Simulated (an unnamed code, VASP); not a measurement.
One calculation of HfOs, two programs

```
Hf Os
1.0
     3.20203    0.00000    0.00000
     0.00000    3.20203    0.00000
     0.00000    0.00000    3.20203
Hf Os
1 1
Direct
  0.00000 0.00000 0.00000
  0.50000 0.50000 0.50000
```

Alike in both runs: task relaxation of cell and atoms; functional LDA; k mesh 14 × 14 × 14; occupations gaussian, width 0.1 eV; no spin polarisation.

|  | VASP | unnamed code |
| --- | --- | --- |
| version | VASP 6.6.1 | unnamed code |
| potentials or method | VASP PAW LDA potentials, release 64 (Hf_pv, Os) | scalar-relativistic, plane waves, PAW |
| plane-wave cutoff (eV) | 600 | 420 |
| valence electrons in the cell | 18 | 42 |

```csv
,VASP,unnamed code,unnamed code less VASP
"gap on the k mesh at the Fermi level, each at its own relaxed structure (eV)",none,none,-
relaxed volume (Å³/atom),16.37,16.39,+0.012
relaxed length of the cell vector where the two differ most in proportion (Å),3.199,3.200,+0.0008
```

LDA's correlation is that of Perdew and Zunger in VASP and of Perdew and Wang (1992) in the unnamed code. A gap of «none» marks a metal or a gap that the smearing closes. VASP's potentials hold 18 valence electrons a cell and the unnamed code's 42, so a difference there can come from the potentials and not from the codes.

Neither program's run includes spin-orbit coupling.

Cost of the runs:

- unnamed code: 25 s of wall time on 1 thread of an Arm Neoverse V2, started by `dft run input.yaml --threads 1 --pin off --max-ram 3072MiB --backend cpu --events-out ev --progress --plain --runs-dir out`.

Each time is that of a single run on a host shared with other jobs, which can slow it. The unnamed code's time covers its whole relaxation, of 4 steps. The unnamed code was a development build. These times show the scale of the cost.
